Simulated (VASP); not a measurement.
ZrS2, 6 atoms in the cell. The cell holds a slab with vacuum, 6 atoms: a = 3.541 Å, b = 3.541 Å, c = 45.206 Å, α = 90.00°, β = 90.00°, γ = 120.00°. 

- Program: VASP 6.6.1
- Task: single point
- Functional: PBE
- Dispersion: D3(BJ)
- Potentials or basis: VASP PAW PBE potentials, release 64 (Zr_sv, S)
- Cutoff: 400 eV
- k mesh: 9 × 9 × 1
- Occupations: gaussian, width 0.02 eV
- Spin: no spin polarisation
- Dipole correction: yes
- Further INCAR settings: ALGO = Normal; EDIFF = 1e-06; NBANDS = 33; NELMDL = -8

Potentials or basis: VASP PAW PBE potentials, release 64 (Zr_sv, S).

Command:

```bash
$ cat potpaw_PBE.64/Zr_sv/POTCAR potpaw_PBE.64/S/POTCAR > POTCAR
$ mpirun -np 1 vasp_std > vasp.out
```

Hardware: 1 thread of Intel Xeon 8259CL (shared host).

Task: Estimate the wall time of this run.

Result: It took 3.7 min on 1 thread of Intel Xeon 8259CL, on a shared host, peak memory 0.49 GiB. Counts: scf iterations 27, k points 12.
